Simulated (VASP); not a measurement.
Runs of VASP 6.6.1 on Ge. The structure is that of space group Fd-3m (No. 227), or close to it. The cells are those of the table. 

| task | level | potentials or basis | cell | k mesh | cutoff (eV) | gap on the mesh (eV) | pressure (GPa) |
| --- | --- | --- | --- | --- | --- | --- | --- |
| relaxation of volume and atoms at fixed shape | PBEsol | VASP PAW PBE potentials, release 64 (Ge_d) | relaxed from a = 5.676 Å, 8 atoms | 4 × 4 × 4, shifted | 500 | 0.57 | 0.0 |
| single point | r2SCAN | VASP PAW PBE potentials, release 64 (Ge_d) | a = 5.674 Å, 8 atoms | 4 × 4 × 4, shifted | 550 | 0.89 | 0.1 |
| relaxation of volume and atoms at fixed shape | LDA | VASP PAW LDA potentials, release 64 (Ge_d) | relaxed from a = 5.622 Å, 8 atoms | 4 × 4 × 4, shifted | 500 | 0.60 | 0.0 |
| single point | PBE | VASP PAW PBE potentials, release 64 (Ge_d) | a = 5.762 Å, 8 atoms | 7 × 7 × 7 | 500 | (b) | (a) |

Alike in all rows: no spin polarisation; smearing gaussian 0.1 eV.

Question: Fill in the values left out.

Answer: (a) -0.1; (b) none.

Caveats: a shifted mesh leaves out Γ, where band edges can lie (at least some runs); the PAW data sets were made with another functional, which shifts forces and pressure a little (at least some runs); the relaxation stopped at its first step, so nothing moved (at least some runs); semilocal functionals underestimate gaps, and a narrow one can read as zero (at least some runs).

A k mesh can miss the band edges, and the runs leave out spin-orbit coupling on Ge.

Wall times with 8 atoms in the input: LDA cell relaxation, 51 s; PBE single point, 1.9 min; PBEsol cell relaxation, 2.5 min; r2SCAN single point, 2.9 min. They ran on one MPI rank of virtual AMD Turin. Launch command: `mpirun -np 1 vasp_std > vasp.out`. The times give a sense of scale, and aren't a controlled comparison. The hosts were shared, so the times are rough.
